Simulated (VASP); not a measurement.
# ZnB2S2 in VASP: a series of runs

ZnB2S2 is run at these levels: PBE; tasks: single point.

Program: VASP 6.6.1. These are calculated values, not measurements. Logs are shortened: lines on timing, memory, paths and dates and some standing lists are left out, and cuts for length are marked.

**1. The cell of the first run**

The cell holds a sheet with vacuum, 5 atoms: a = 3.618 Å, b = 3.618 Å, c = 31.787 Å, α = 90.00°, β = 90.00°, γ = 120.00°.

**2. Single point, PBE**

The input, INCAR:

```
SYSTEM = ZnB2S2
PREC = Accurate ; ENCUT = 520
EDIFF = 1E-6 ; ISMEAR = 0
SIGMA = 0.1 ; LREAL = .FALSE.
LASPH = .TRUE. ; NELM = 100
ALGO = Normal ; ISIF = 2
LWAVE = .FALSE. ; LCHARG = .TRUE.
LDIPOL = .TRUE. ; IDIPOL = 3
DIPOL = 0.5 0.5 0.282 ; GGA = PE
LELF = .TRUE. ; LVHAR = .TRUE.
LVACPOTAV = .TRUE. ; NBANDS = 23
```

The input, KPOINTS:

```
regular mesh
0
G
  12 12 1
  0 0 0
```

The input, POSCAR:

```
ZnB2S2
1.0
    3.6177280150      0.0000000000      0.0000000000
   -1.8088640075      3.1330443650      0.0000000000
    0.0000000000      0.0000000000     31.7866314930
Zn B S
1 2 2
Direct
    0.0000000000      0.0000000000      0.2473516866
    0.3333333333      0.6666666667      0.2249146402
    0.6666666667      0.3333333333      0.2249146402
    0.3333333333      0.6666666667      0.3572722942
    0.6666666667      0.3333333333      0.3572722942
```

Potentials or basis: VASP PAW PBE potentials, release 64 (Zn, B, S).

The run is started by

```bash
cat potpaw_PBE.64/Zn/POTCAR potpaw_PBE.64/B/POTCAR potpaw_PBE.64/S/POTCAR > POTCAR
mpirun -np 1 vasp_std > vasp.out
```

OUTCAR:

```text
SYSTEM = ZnB2S2
   PREC = Accurate
   ENCUT = 520
   EDIFF = 1E-6
   ISMEAR = 0
   LREAL = .FALSE.
   LASPH = .TRUE.
   NELM = 100
   ISIF = 2
   GGA = PE

 ion  position               nearest neighbor table
   1  0.000  0.000  0.247-   2 2.21   3 2.21   3 2.21   2 2.21   3 2.21   2 2.21
   2  0.333  0.667  0.225-   3 2.09   3 2.09   3 2.09   1 2.21   1 2.21   1 2.21
   3  0.667  0.333  0.225-   2 2.09   2 2.09   2 2.09   1 2.21   1 2.21   1 2.21
   4  0.333  0.667  0.357-   5 2.09   5 2.09   5 2.09
   5  0.667  0.333  0.357-   4 2.09   4 2.09   4 2.09

  LATTYP: Found a hexagonal cell.
 ALAT       =     3.6177280150
 C/A-ratio  =     8.7863519207

  Lattice vectors:

 A1 = (   3.6177280150,   0.0000000000,   0.0000000000)
 A2 = (  -1.8088640075,   3.1330443650,   0.0000000000)
 A3 = (   0.0000000000,   0.0000000000,  31.7866314930)

Analysis of symmetry for initial positions (statically):
=====================================================================
 Subroutine PRICEL returns:
 Original cell was already a primitive cell.

 Routine SETGRP: Setting up the symmetry group for a
 hexagonal supercell.

 Subroutine GETGRP returns: Found 12 space group operations
 (whereof 12 operations were pure point group operations)
 out of a pool of 24 trial point group operations.

The static configuration has the point symmetry C_6v.

Analysis of symmetry for dynamics (positions and initial velocities):
=====================================================================
 Subroutine PRICEL returns:
 Original cell was already a primitive cell.

 Routine SETGRP: Setting up the symmetry group for a
 hexagonal supercell.

 Subroutine GETGRP returns: Found 12 space group operations
 (whereof 12 operations were pure point group operations)
 out of a pool of 24 trial point group operations.

The dynamic configuration has the point symmetry C_6v.

 Subroutine INISYM returns: Found 12 space group operations
 (whereof 12 operations are pure point group operations),
 and found     1 'primitive' translations

----------------------------------------------------------------------------------------

                                     Primitive cell

  volume of cell :     360.2857

  direct lattice vectors                    reciprocal lattice vectors
     3.617728015  0.000000000  0.000000000     0.276416579  0.159589186  0.000000000
    -1.808864007  3.133044365  0.000000000     0.000000000  0.319178372  0.000000000
     0.000000000  0.000000000 31.786631493     0.000000000  0.000000000  0.031459766

  length of vectors
     3.617728015  3.617728015 31.786631493     0.319178372  0.319178372  0.031459766

  position of ions in fractional coordinates (direct lattice)
     0.000000000  0.000000000  0.247351687
     0.333333333  0.666666667  0.224914640
     0.666666667  0.333333333  0.224914640
     0.333333333  0.666666667  0.357272294
     0.666666667  0.333333333  0.357272294

  ion indices of the primitive-cell ions
   primitive index   ion index
                 1           1
                 2           2
                 3           3
                 4           4
                 5           5

----------------------------------------------------------------------------------------

 KPOINTS: regular mesh

Automatic generation of k-mesh.
 Grid dimensions read from file:
 generate k-points for:   12   12    1

 Generating k-lattice:

  Cartesian coordinates                     Fractional coordinates (reciprocal lattice)
     0.023034715  0.013299099  0.000000000     0.083333333  0.000000000  0.000000000
     0.000000000  0.026598198  0.000000000     0.000000000  0.083333333  0.000000000
     0.000000000  0.000000000  0.031459766     0.000000000  0.000000000  1.000000000

  Length of vectors
     0.026598198  0.026598198  0.031459766

  Shift w.r.t. Gamma in fractional coordinates (k-lattice)
     0.000000000  0.000000000  0.000000000

 Subroutine IBZKPT returns following result:
 ===========================================

 Found     19 irreducible k-points:

 Following reciprocal coordinates:
            Coordinates               Weight
  0.000000  0.000000  0.000000      1.000000
  0.083333  0.000000  0.000000      6.000000
  0.166667  0.000000  0.000000      6.000000
  0.250000  0.000000  0.000000      6.000000
  0.333333  0.000000  0.000000      6.000000
  0.416667  0.000000  0.000000      6.000000
[... 11 lines left out ...]
  0.333333  0.250000  0.000000     12.000000
  0.333333  0.333333  0.000000      2.000000
   k-points           NKPTS =     19   k-points in BZ     NKDIM =     19   number of bands    NBANDS=     23
   number of dos      NEDOS =    301   number of ions     NIONS =      5
   total plane-waves  NPLWV = 188160
   dimension x,y,z NGX =    28 NGY =   28 NGZ =  240
   dimension x,y,z NGXF=    56 NGYF=   56 NGZF=  480
   ions per type =               1   2   2
   NGX,Y,Z   is equivalent  to a cutoff of  12.87, 12.87, 12.55 a.u.
   NGXF,Y,Z  is equivalent  to a cutoff of  25.73, 25.73, 25.10 a.u.
 SYSTEM =  ZnB2S2
   PREC   = accura    normal or accurate (medium, high low for compatibility)
   ISTART =      0    job   : 0-new  1-cont  2-samecut
   ICHARG =      2    charge: 1-file 2-atom 10-const
   ISPIN  =      1    spin polarized calculation?
   LNONCOLLINEAR =      F non collinear calculations
   LSORBIT =      F    spin-orbit coupling
   LASPH  =      T    aspherical Exc in radial PAW
   ENCUT  =  520.0 eV  38.22 Ry    6.18 a.u.   6.73  6.73 59.10*2*pi/ulx,y,z
   NELM   =    100;   NELMIN=  2; NELMDL= -5     # of ELM steps
   EDIFF  = 0.1E-05   stopping-criterion for ELM
   LREAL  =      F    real-space projection
   EDIFFG = 0.1E-04   stopping-criterion for IOM
   NSW    =      0    number of steps for IOM
   IBRION =     -1    ionic relax: 0-MD 1-quasi-New 2-CG
   NFREE  =      0    steps in history (QN), initial steepest desc. (CG)
   ISIF   =      2    stress and relaxation
   ISYM   =      2    0-nonsym 1-usesym 2-fastsym
   POTIM  = 0.5000    time-step for ionic-motion
   TEBEG  =    0.0;   TEEND  =   0.0 temperature during run
   PSTRESS=    0.0 pullay stress
   NELECT =      30.0000    total number of electrons
   NUPDOWN=      -1.0000    fix difference up-down
   EMIN   =  10.00;   EMAX   =-10.00  energy-range for DOS
   EFERMI =   0.00;   METHOD = LEGACY
   ISMEAR =     0;   SIGMA  =   0.10  broadening in eV -4-tet -1-fermi 0-gaus
   EFERMI_NEDOS =   21; number of points for ismear=-14 and -15
   IALGO  =     38    algorithm
   IMIX   =      4    mixing-type and parameters
     AMIX     =   0.40;   BMIX     =  1.00
     AMIX_MAG =   1.60;   BMIX_MAG =  1.00
  volume/ion in A,a.u.               =      72.06       486.27
  Fermi-wavevector in a.u.,A,eV,Ry     =   0.714880  1.350927  6.953297  0.511053
  Thomas-Fermi vector in A             =   1.802895
   LORBIT       =      0    0 simple, 1 ext, 2 COOP (PROOUT), +10 PAW based schemes
   GGA     = PE    functional components
   LHFCALC =     F    Hartree Fock is set to
   AEXX    =    0.0000 exact exchange contribution
   IVDW    =     0    specifies the selected vdW correction
   LEPSILON=     F    determine dielectric tensor
   LRPA    =     F    only Hartree local field effects (RPA)
 non-spin polarized calculation
 Gauss-broadening in eV      SIGMA  =   0.10
  energy-cutoff  :      520.00
  volume of cell :      360.29
 maximum number of plane-waves:      9753
 NGX is ok and might be reduce to    28

 dipolmoment           0.000000      0.000000      0.240708 electrons x Angstroem

 number of electron      30.0000000 magnetization

 dipolmoment           0.000000      0.000000     -0.048140 electrons x Angstroem

 Free energy of the ion-electron system (eV)
  ---------------------------------------------------
  ext. energy  EPLUGINS =         0.00000000
  ---------------------------------------------------
  free energy    TOTEN  =       -17.08329974 eV

  energy without entropy =      -17.07365386  energy(sigma->0) =      -17.07847680

 E-fermi :  -3.0212     XC(G=0):  -2.5490

 val. band max:       -3.0456060076   @ k =   0.1667   0.1667   0.0000
 cond. band min:      -3.0061446405   @ k =   0.2500   0.0000   0.0000
 fundamental gap:      0.0394613671
 Fermi energy:        -3.0211897749

 k-point     1 :       0.0000    0.0000    0.0000
  band No.  band energies     occupation
      1     -21.3626      2.00000
      2     -14.5501      2.00000
      3     -11.1772      2.00000
      4     -11.1772      2.00000
      5     -10.7094      2.00000
      6     -10.7094      2.00000
[... 15 lines left out ...]
     22       1.1268      0.00000
     23       1.8127      0.00000

 k-point     2 :       0.0833    0.0000    0.0000
  band No.  band energies     occupation
      1     -21.2802      2.00000
      2     -14.4621      2.00000
      3     -11.3861      2.00000
      4     -11.1964      2.00000
      5     -11.1569      2.00000
      6     -10.7353      2.00000
[... 15 lines left out ...]
     22       1.2233      0.00000
     23       1.9183      0.00000

 k-point     3 :       0.1667    0.0000    0.0000
  band No.  band energies     occupation
      1     -21.0358      2.00000
      2     -14.2016      2.00000
      3     -12.8781      2.00000
      4     -11.2549      2.00000
      5     -11.0994      2.00000
      6     -10.7713      2.00000
[... 15 lines left out ...]
     22       1.5103      0.00000
     23       2.2309      0.00000
[... 365 lines left out ...]
 k-point    18 :       0.3333    0.2500    0.0000
  band No.  band energies     occupation
      1     -18.7355      2.00000
      2     -17.4545      2.00000
      3     -12.1110      2.00000
      4     -12.0033      2.00000
      5     -11.6963      2.00000
      6     -10.8734      2.00000
[... 15 lines left out ...]
     22       3.3074      0.00000
     23       3.8600      0.00000

 k-point    19 :       0.3333    0.3333    0.0000
  band No.  band energies     occupation
      1     -18.1101      2.00000
      2     -18.1101      2.00000
      3     -12.2691      2.00000
      4     -11.7737      2.00000
      5     -11.7737      2.00000
      6     -10.8281      2.00000
[... 15 lines left out ...]
     22       2.9819      0.00000
     23       4.2755      0.00000

------------------------ aborting loop because EDIFF is reached ----------------------------------------

  FORCE on cell =-STRESS in cart. coord.  units (eV):
  Direction    XX          YY          ZZ          XY          YZ          ZX
  --------------------------------------------------------------------------------------
  -------------------------------------------------------------------------------------
  Total       -0.0390054     -0.0390054     -0.0032374      0.0000000     -0.0000000      0.0000000
  in kB       -0.1734557     -0.1734557     -0.0143967      0.0000000     -0.0000000      0.0000000
  external PRESSURE =      -0.1204360 kB  Pullay stress =       0.0000000 kB

 VOLUME and BASIS-vectors are now :
 -----------------------------------------------------------------------------
  energy-cutoff  :      520.00
  volume of cell :      360.29
      direct lattice vectors                 reciprocal lattice vectors
     3.617728015  0.000000000  0.000000000     0.276416579  0.159589186  0.000000000
    -1.808864007  3.133044365  0.000000000     0.000000000  0.319178372  0.000000000
     0.000000000  0.000000000 31.786631493     0.000000000  0.000000000  0.031459766

 POSITION                                       TOTAL-FORCE (eV/Angst)
 -----------------------------------------------------------------------------------
      0.00000      0.00000      7.86248        -0.000000     -0.000000      0.020695
     -0.00000      2.08870      7.14928         0.000000     -0.000000     -0.010773
      1.80886      1.04435      7.14928        -0.000000      0.000000     -0.010773
     -0.00000      2.08870     11.35648         0.000000      0.000000      0.000425
      1.80886      1.04435     11.35648        -0.000000     -0.000000      0.000425
 -----------------------------------------------------------------------------------
    total drift:                               -0.000000     -0.000000      0.002139

  FREE ENERGIE OF THE ION-ELECTRON SYSTEM (eV)
  ---------------------------------------------------
  free  energy   TOTEN  =       -17.0832997417 eV

  energy  without entropy=      -17.0736538569  energy(sigma->0) =      -17.07847680

 vacuum level on the upper side and lower side of the slab         1.625         2.393
```

Run time: 2.4 min. Hardware: 1 thread of Intel Xeon 6975P-C (Granite Rapids), shared host; peak memory 0.52 GiB.

What came out:

- Free energy: -17.0833 eV
- Largest force: 0.021 eV/Å
- Band gap on the k mesh: zero (bands 15 and 16 overlap by 1.00 eV)

Forces on the atoms (eV/Å):
```
Zn   0.000  0.000  0.021
B    0.000  0.000 -0.011
B    0.000  0.000 -0.011
S    0.000  0.000  0.000
S    0.000  0.000  0.000
```

Levels at points of the mesh, in eV from the Fermi level:
| k point | band 11 | band 12 | band 13 | band 14 | band 15 | band 16 | band 17 | band 18 | band 19 | band 20 |
| --- | --- | --- | --- | --- | --- | --- | --- | --- | --- | --- |
| (0.00, 0.00, 0.00) | -6.23 | -3.24 | -0.40 | -0.40 | -0.36 | -0.36 | 1.87 | 2.31 | 2.31 | 2.56 |
| (0.50, 0.00, 0.00) | -4.16 | -3.47 | -3.15 | -2.21 | -0.45 | 0.40 | 1.60 | 4.48 | 4.52 | 5.34 |

**3. Single point, PBE**

This run uses another cell than the first one.

The input, INCAR:

```
PREC     = Accurate       # precision mode
ENCUT    = 520            # plane-wave cutoff, eV
EDIFF    = 1E-7           # SCF threshold, eV
ISMEAR   = 0              # smearing method
SIGMA    = 0.1            # smearing width, eV
LREAL    = F              # projectors in reciprocal space
LASPH    = T              # aspherical terms in the spheres
NELM     = 100            # most SCF steps
ALGO     = Normal         # electronic algorithm
ISIF     = 2              # what is computed and relaxed
LWAVE    = F              # write WAVECAR
LCHARG   = F              # write CHGCAR
LDIPOL   = T            
IDIPOL   = 3            
DIPOL    = 0.5 0.5 0.294
GGA      = PE             # functional
NBANDS   = 23             # bands
```

The input, KPOINTS:

```
regular mesh
0
Gamma
  12 12 1
```

The input, POSCAR:

```
ZnB2S2
1.0
    3.6023459213      0.0000000000      0.0000000000
   -1.8011729607      3.1197230811      0.0000000000
    0.0000000000      0.0000000000     30.5046558400
Zn B S
1 2 2
Direct
    0.0000000000      0.0000000000      0.2619070824
    0.3333333333      0.6666666667      0.2368325613
    0.6666666667      0.3333333333      0.2368325613
    0.3333333333      0.6666666667      0.3677409632
    0.6666666667      0.3333333333      0.3677409632
```

Potentials or basis: VASP PAW PBE potentials, release 64 (Zn, B, S).

The run is started by

```bash
cat potpaw_PBE.64/Zn/POTCAR potpaw_PBE.64/B/POTCAR potpaw_PBE.64/S/POTCAR > POTCAR
mpirun -np 1 vasp_std > vasp.out
```

It took 2.7 min on 1 thread of Intel Xeon 6975P-C (Granite Rapids), shared host; peak memory 0.53 GiB.

Results (log left out):

* Free energy: -17.0771 eV
* Largest force: 0.038 eV/Å
* Band gap on the k mesh: zero (bands 15 and 16 overlap by 0.97 eV)

Forces in eV/Å, atoms in the order of the input:
```
Zn   0.000  0.000 -0.038
B    0.000  0.000 -0.002
B    0.000  0.000 -0.002
S    0.000  0.000  0.021
S    0.000  0.000  0.021
```

Levels at points of the mesh, in eV from the Fermi level:
| k point | band 12 | band 13 | band 14 | band 15 | band 16 | band 17 | band 18 | band 19 |
| --- | --- | --- | --- | --- | --- | --- | --- | --- |
| (0.00, 0.00, 0.00) | -3.16 | -0.43 | -0.43 | -0.29 | -0.29 | 1.89 | 2.53 | 2.53 |
| (0.50, 0.00, 0.00) | -3.49 | -3.00 | -2.30 | -0.43 | 0.48 | 1.77 | 4.49 | 4.57 |

The gap in the log of VASP goes by the Fermi energy; the results here count the filled bands.